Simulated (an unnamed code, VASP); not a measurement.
## One calculation of Pb, two programs

```xyz
3
Lattice="5.8595 0.0000 0.0000 -2.9298 5.0745 0.0000 0.0000 0.0000 3.5361" Properties=species:S:1:pos:R:3 pbc="T T T"
Pb    2.9298    5.0745    0.0000
Pb    0.0000    3.3830    1.7681
Pb    2.9298    1.6915    1.7681
```

Alike in both runs: task single point; functional r2SCAN; k mesh 7 × 7 × 10; occupations fermi-dirac, width 0.1 eV; no spin polarisation.

|  | VASP | unnamed code |
| --- | --- | --- |
| version | VASP 6.6.1 | unnamed code |
| potentials or method | VASP PAW PBE potentials, release 64 (Pb_d) | plane waves (500 eV) with PAW, scalar-relativistic |
| plane-wave cutoff (eV) | 520 | 500 |
| valence electrons in the cell | 42 | 42 |

|  | VASP | unnamed code | unnamed code less VASP |
| --- | --- | --- | --- |
| pressure (GPa) | -3.7 | -3.7 | +0.02 |
| traceless stress, the component that is largest in VASP (GPa) | -0.54 | -0.54 | +0.003 |

VASP's potentials were made for PBE, not for r2SCAN.

Spin-orbit coupling is off throughout.

How long it took:

- unnamed code: 36 s of wall time on 1 thread of an Intel Xeon Platinum 8259CL (Skylake/Cascade Lake), started by `dft run input.yaml --threads 1 --pin off --max-ram 3584MiB --backend cpu --events-out ev --progress --plain --runs-dir out`.

Each run was timed once on a shared host, so it is rough. A time includes anything else that the run computed. The unnamed code was a development build.
